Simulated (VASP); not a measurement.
Write the native input for VASP 6.6.1 that does the following.

| Property | Result |
| --- | --- |
| Task | single point |
| Functional | PBEsol |
| Dispersion | D4 |
| Potentials or basis | VASP PAW PBE potentials, release 64 (Fe, Ge_d, Cd) |
| Cutoff | 600 eV |
| k mesh | 5 × 5 × 5 |
| Occupations | fermi-dirac, width 0.1 eV |
| Spin | no spin polarisation |
| Dipole correction | no |
| Further INCAR settings | ALGO = Normal; EDIFF = 1e-06; NBANDS = 38 |

The structure of Cd2FeGe2 lies in POSCAR:

```
Cd2FeGe2
1.0
    0.0000000000      4.2554710000      0.0000000000
    4.2554710000      0.0000000000      0.0000000000
    2.1277350000      2.1277350000     -5.4266580000
Fe Ge Cd
1 2 2
Direct
    0.0000000000      0.0000000000      0.0000000000
    0.3910000000      0.3910000000      0.2180000000
    0.6090000000      0.6090000000      0.7820000000
    0.7500000000      0.2500000000      0.5000000000
    0.2500000000      0.7500000000      0.5000000000
```

One way to write it, as run:

INCAR

```
PREC     = Accurate       # precision mode
ENCUT    = 600            # plane-wave cutoff, eV
EDIFF    = 1E-6           # SCF threshold, eV
ISMEAR   = -1             # smearing method
SIGMA    = 0.1            # smearing width, eV
LREAL    = False          # projectors in reciprocal space
LASPH    = True           # aspherical terms in the spheres
NELM     = 120            # most SCF steps
ALGO     = Normal         # electronic algorithm
ISIF     = 2              # what is computed and relaxed
LWAVE    = False          # write WAVECAR
LCHARG   = False          # write CHGCAR
GGA      = PS             # functional
IVDW     = 13             # dispersion correction
NBANDS   = 38             # bands
GGA_COMPAT= False
```

KPOINTS

```
Automatic mesh
0
Gamma
  5 5 5
```

Potentials or basis: VASP PAW PBE potentials, release 64 (Fe, Ge_d, Cd).

Run with:

```console
$ cat potpaw_PBE.64/Fe/POTCAR potpaw_PBE.64/Ge_d/POTCAR potpaw_PBE.64/Cd/POTCAR > POTCAR
$ mpirun -np 1 vasp_std > vasp.out
```

Results of the run:

```json
{"Pressure": "0.3 GPa", "Largest force": "1.483 eV/Å", "Band gap on the k mesh": "zero (bands 30 and 31 overlap by 0.08 eV)", "Dispersion energy per atom": "-0.228 eV"}
```

Caveat: the PAW data sets were made with another functional, which shifts forces and pressure a little; the run has no spin polarisation.

It took 2.9 min on 1 thread of Intel Xeon 8481C, with other jobs on the host, peak memory 0.28 GiB.
